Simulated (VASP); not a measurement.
# MnAs (P6_3/mmc) in VASP: further runs, part 2 of 2

VASP 6.6.1. Earlier steps stand in the parts before.

## 3. Single point, r2SCAN, collinear spin, ferromagnetic start

This run uses another cell than the first one, of 16.96 Å³/atom.

POSCAR

```
MnAs
1.0
    3.7100000000      0.0000000000      0.0000000000
   -1.8550000000      3.2129542480      0.0000000000
    0.0000000000      0.0000000000      5.6910000000
As Mn
2 2
Direct
    0.6666666667      0.3333333333      0.7500000000
    0.3333333333      0.6666666667      0.2500000000
    0.0000000000      0.0000000000      0.5000000000
    0.0000000000      0.0000000000      0.0000000000
```

INCAR.step1

```
SYSTEM = MnAs
PREC     = Accurate       ! precision mode
ENCUT    = 520            ! plane-wave cutoff, eV
ISMEAR   = -1             ! smearing method
SIGMA    = 0.05           ! smearing width, eV
LREAL    = .False.        ! projectors in reciprocal space
LASPH    = .True.         ! aspherical terms in the spheres
NELM     = 150            ! most SCF steps
ISPIN    = 2              ! spin polarisation
MAGMOM   = 0 0 4 4        ! initial moments
LMAXMIX  = 4              ! l up to which the mixer works
NBANDS   = 30             ! bands
GGA      = PE             ! functional
ALGO     = Normal         ! electronic algorithm
EDIFF    = 1E-4           ! SCF threshold, eV
LWAVE    = .True.         ! write WAVECAR
LCHARG   = .False.        ! write CHGCAR
```

INCAR.step2

```
SYSTEM = MnAs
PREC     = Accurate       ! precision mode
ENCUT    = 520            ! plane-wave cutoff, eV
EDIFF    = 1E-6           ! SCF threshold, eV
ISMEAR   = -1             ! smearing method
SIGMA    = 0.05           ! smearing width, eV
LREAL    = .False.        ! projectors in reciprocal space
LASPH    = .True.         ! aspherical terms in the spheres
NELM     = 150            ! most SCF steps
ALGO     = Normal         ! electronic algorithm
ISIF     = 2              ! what is computed and relaxed
LWAVE    = .False.        ! write WAVECAR
LCHARG   = .False.        ! write CHGCAR
ISPIN    = 2              ! spin polarisation
MAGMOM   = 0 0 4 4        ! initial moments
LORBIT   = 11             ! projections on sites
LMAXMIX  = 4              ! l up to which the mixer works
METAGGA  = R2SCAN         ! meta-GGA
LMIXTAU  = .True.       
NBANDS   = 30             ! bands
ISTART   = 1
```

KPOINTS

```
Automatic mesh
0
Gamma
  8 8 5
  0 0 0
```

Potentials or basis: VASP PAW PBE potentials, release 64 (As, Mn_pv).

Launch:

```console
$ cat potpaw_PBE.64/As/POTCAR potpaw_PBE.64/Mn_pv/POTCAR > POTCAR
$ cp INCAR.step1 INCAR
$ mpirun -np 1 vasp_std > vasp.out
$ cp INCAR.step2 INCAR
$ mpirun -np 1 vasp_std > vasp.out
```

OUTCAR:

```text
SYSTEM = MnAs
   PREC = Accurate
   ENCUT = 520
   EDIFF = 1E-6
   ISMEAR = -1
   LREAL = .False.
   LASPH = .True.
   NELM = 150
   ISIF = 2
   ISPIN = 2
   LORBIT = 11
   METAGGA = R2SCAN
   ISTART = 1

 ion  position               nearest neighbor table
   1  0.667  0.333  0.750-   3 2.57   4 2.57   3 2.57   4 2.57   3 2.57   4 2.57
   2  0.333  0.667  0.250-   3 2.57   4 2.57   3 2.57   4 2.57   3 2.57   4 2.57
   3  0.000  0.000  0.500-   1 2.57   2 2.57   2 2.57   1 2.57   1 2.57   2 2.57   4 2.85   4 2.85

   4  0.000  0.000  0.000-   1 2.57   2 2.57   2 2.57   1 2.57   1 2.57   2 2.57   3 2.85   3 2.85

  LATTYP: Found a hexagonal cell.
 ALAT       =     3.7100000000
 C/A-ratio  =     1.5339622642

  Lattice vectors:

 A1 = (   3.7100000000,   0.0000000000,   0.0000000000)
 A2 = (  -1.8550000000,   3.2129542480,   0.0000000000)
 A3 = (   0.0000000000,   0.0000000000,   5.6910000000)

Analysis of symmetry for initial positions (statically):
=====================================================================
 Subroutine PRICEL returns:
 Original cell was already a primitive cell.

 Routine SETGRP: Setting up the symmetry group for a
 hexagonal supercell.

 Subroutine GETGRP returns: Found 24 space group operations
 (whereof 12 operations were pure point group operations)
 out of a pool of 24 trial point group operations.

The static configuration has the point symmetry D_3d.
 The point group associated with its full space group is D_6h.

Analysis of symmetry for dynamics (positions and initial velocities):
=====================================================================
 Subroutine PRICEL returns:
 Original cell was already a primitive cell.

 Routine SETGRP: Setting up the symmetry group for a
 hexagonal supercell.

 Subroutine GETGRP returns: Found 24 space group operations
 (whereof 12 operations were pure point group operations)
 out of a pool of 24 trial point group operations.

The dynamic configuration has the point symmetry D_3d.
 The point group associated with its full space group is D_6h.

[... 168 lines left out ...]
 cond. band min:       6.9141002207   @ k =   0.5000   0.0000   0.4000
 fundamental gap:      0.0305000596
 Fermi energy:         6.9099786806

 spin component 1

 k-point     1 :       0.0000    0.0000    0.0000
  band No.  band energies     occupation
      1     -45.8820      1.00000
      2     -45.8819      1.00000
      3     -45.8727      1.00000
      4     -45.8726      1.00000
      5     -45.7747      1.00000
      6     -45.6786      1.00000
[... 781 lines left out ...]
     29      16.0740      0.00000
     30      18.0295      0.00000

 [... further k-points ...]

 spin component 2

 k-point     1 :       0.0000    0.0000    0.0000
  band No.  band energies     occupation
      1     -40.7152      1.00000
      2     -40.6761      1.00000
      3     -40.6759      1.00000
      4     -40.6633      1.00000
      5     -40.6630      1.00000
      6     -40.5898      1.00000
[... 781 lines left out ...]
     29      16.9879      0.00000
     30      18.9265      0.00000

 [... further k-points ...]

------------------------ aborting loop because EDIFF is reached ----------------------------------------

  FORCE on cell =-STRESS in cart. coord.  units (eV):
  Direction    XX          YY          ZZ          XY          YZ          ZX
  --------------------------------------------------------------------------------------
  -------------------------------------------------------------------------------------
  Total        0.9492924      0.9492924      0.5764936      0.0000000      0.0000000      0.0000000
  in kB       22.4204098     22.4204098     13.6156404      0.0000000      0.0000000      0.0000000
  external PRESSURE =      19.4854867 kB  Pullay stress =       0.0000000 kB

 VOLUME and BASIS-vectors are now :
 -----------------------------------------------------------------------------
  energy-cutoff  :      520.00
  volume of cell :       67.84
      direct lattice vectors                 reciprocal lattice vectors
     3.710000000  0.000000000  0.000000000     0.269541779  0.155620019  0.000000000
    -1.855000000  3.212954248  0.000000000     0.000000000  0.311240037  0.000000000
     0.000000000  0.000000000  5.691000000     0.000000000  0.000000000  0.175716043

 POSITION                                       TOTAL-FORCE (eV/Angst)
 -----------------------------------------------------------------------------------
      1.85500      1.07098      4.26825         0.000000     -0.000000      0.000000
     -0.00000      2.14197      1.42275        -0.000000      0.000000      0.000000
      0.00000      0.00000      2.84550        -0.000000      0.000000      0.000000
      0.00000      0.00000      0.00000        -0.000000      0.000000      0.000000
 -----------------------------------------------------------------------------------
    total drift:                               -0.000000      0.000000     -0.000000

  FREE ENERGIE OF THE ION-ELECTRON SYSTEM (eV)
  ---------------------------------------------------
  free  energy   TOTEN  =       -60.8702316376 eV

  energy  without entropy=      -60.8592947483  energy(sigma->0) =      -60.86476319

 total charge

# of ion       s       p       d       tot
------------------------------------------
    1        1.234   1.588   0.045   2.867
    2        1.234   1.588   0.045   2.867
    3        0.301   6.254   4.988  11.543
    4        0.301   6.254   4.988  11.543
--------------------------------------------------
tot          3.071  15.683  10.066  28.820

 magnetization (x)

# of ion       s       p       d       tot
------------------------------------------
    1        0.019  -0.192   0.009  -0.164
    2        0.019  -0.192   0.009  -0.164
    3        0.042   0.035   3.644   3.721
    4        0.042   0.035   3.644   3.721
--------------------------------------------------
tot          0.123  -0.315   7.306   7.113
```

OSZICAR.step1:

```text
N       E                     dE             d eps       ncg     rms          rms(c)
DAV:   1     0.348250336996E+03    0.34825E+03   -0.19517E+04  3744   0.130E+03
DAV:   2    -0.106579680435E+02   -0.35891E+03   -0.34088E+03  3684   0.376E+02
DAV:   3    -0.304630960066E+02   -0.19805E+02   -0.19385E+02  4202   0.962E+01
DAV:   4    -0.308004135786E+02   -0.33732E+00   -0.33675E+00  3906   0.123E+01
DAV:   5    -0.308046386610E+02   -0.42251E-02   -0.42248E-02  4142   0.153E+00    0.177E+01
DAV:   6    -0.314413555408E+02   -0.63672E+00   -0.23024E+01  3896   0.519E+01    0.207E+01
DAV:   7    -0.281750828102E+02    0.32663E+01   -0.11121E+01  3942   0.369E+01    0.558E+00
DAV:   8    -0.282274434560E+02   -0.52361E-01   -0.59065E-01  3876   0.465E+00    0.285E+00
DAV:   9    -0.282243270649E+02    0.31164E-02   -0.10384E-01  3998   0.258E+00    0.133E+00
DAV:  10    -0.282263530912E+02   -0.20260E-02   -0.16016E-02  3986   0.836E-01    0.611E-01
DAV:  11    -0.282287444100E+02   -0.23913E-02   -0.53116E-03  3884   0.586E-01    0.155E-01
DAV:  12    -0.282288070802E+02   -0.62670E-04   -0.52516E-04  3650   0.159E-01
   1 F= -.28228807E+02 E0= -.28217879E+02  d E =-.218564E-01  mag=     6.2666
```

It took 3.1 min on 1 thread of Intel Xeon 6975P-C (Granite Rapids), shared host; peak memory 0.27 GiB.

What came out:

```yaml
Free_energy: -60.8702 eV
Pressure: 1.9 GPa
Net_moment: 7.23 μB per cell
Site_moments: As -0.16; Mn +3.72 μB
Valence_electrons_inside_the_program's_atomic_spheres: As 2.87; Mn 11.54
```

Stress tensor (GPa, compression positive):
```
2.24 0.00 0.00
0.00 2.24 0.00
0.00 0.00 1.36
```

Caveat: the PAW data sets were made with another functional, which shifts forces and pressure a little; the run started ferromagnetic, and an antiferromagnetic order may lie lower in energy.
